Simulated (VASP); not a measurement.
Wanted: the native input for a VASP 6.6.1 run.

```yaml
Task: single point
Functional: PBEsol
Potentials_or_basis: VASP PAW PBE potentials, release 64 (Na_pv, Se, Sc_sv)
Cutoff: 520 eV
k_mesh: 2 × 2 × 2
Occupations: fermi-dirac, width 0.02 eV
Spin: no spin polarisation
Dipole_correction: no
Further_INCAR_settings: LREAL = Auto; ALGO = Normal; EDIFF = 1e-07; NBANDS = 74
```

The structure of NaScSe2 lies in POSCAR:

```
NaScSe2
1.0
    7.9840020000      0.0000000000      0.0000000000
    0.0000000000      7.9840020000      0.0000000000
    0.0000000000      0.0000000000      5.4104830000
Na Se Sc
4 8 4
Direct
    0.0033570883     -0.0048625990     -0.0019447432
   -0.0051390268      0.5007006511     -0.0043197622
    0.4961292595     -0.0080683848     -0.0056490336
    0.4922432384      0.5023063621     -0.0069686939
   -0.0020846688     -0.0031603198      0.4997023371
    0.2470752137      0.2506737849     -0.0009806888
    0.0015194134      0.5003079909      0.5029641531
    0.2515008138      0.7532826269     -0.0007104726
    0.5032768028     -0.0010497242      0.5025059685
    0.7517857586      0.2490683244      0.0015266659
    0.5013942882      0.4989048099      0.5002174482
    0.7539195256      0.7487440509     -0.0020423315
    0.2470360103      0.2475180993      0.5052927807
    0.2493181991      0.7491537452      0.4984283289
    0.7553194501      0.2511182988      0.4924576974
    0.7468095574      0.7591007617      0.4989469517
```

The input as run:

INCAR

```
SYSTEM = NaScSe2
ALGO     = Normal         ! electronic algorithm
EDIFF    = 1E-7           ! SCF threshold, eV
ENCUT    = 520            ! plane-wave cutoff, eV
GGA      = PS             ! functional
ISIF     = 2              ! what is computed and relaxed
ISMEAR   = -1             ! smearing method
LASPH    = .TRUE.         ! aspherical terms in the spheres
LCHARG   = .TRUE.         ! write CHGCAR
LELF     = .TRUE.         ! ELF
LREAL    = Auto         
LVHAR    = .TRUE.       
LWAVE    = .FALSE.        ! write WAVECAR
NBANDS   = 74             ! bands
NELM     = 100            ! most SCF steps
PREC     = Accurate       ! precision mode
SIGMA    = 0.02           ! smearing width, eV
```

KPOINTS

```
k-points
0
G
  2 2 2
  0 0 0
```

Potentials or basis: VASP PAW PBE potentials, release 64 (Na_pv, Se, Sc_sv).

Command:

```sh
$ cat potpaw_PBE.64/Na_pv/POTCAR potpaw_PBE.64/Se/POTCAR potpaw_PBE.64/Sc_sv/POTCAR > POTCAR
$ mpirun -np 1 vasp_std > vasp.out
```

It gave:

- Pressure: -0.5 GPa
- Largest force: 0.375 eV/Å
- Band gap on the k mesh: zero (bands 60 and 61 overlap by 0.03 eV)

Caveat: the k points lie up to 0.58 Å⁻¹ apart; the atoms stand as in a frame of molecular dynamics; semilocal functionals underestimate gaps, and a narrow one can read as zero; the PAW data sets were made with another functional, which shifts forces and pressure a little.

Run time: 18 min on 1 thread of Intel Xeon 8259CL, with other jobs on the host, peak memory 0.43 GiB.
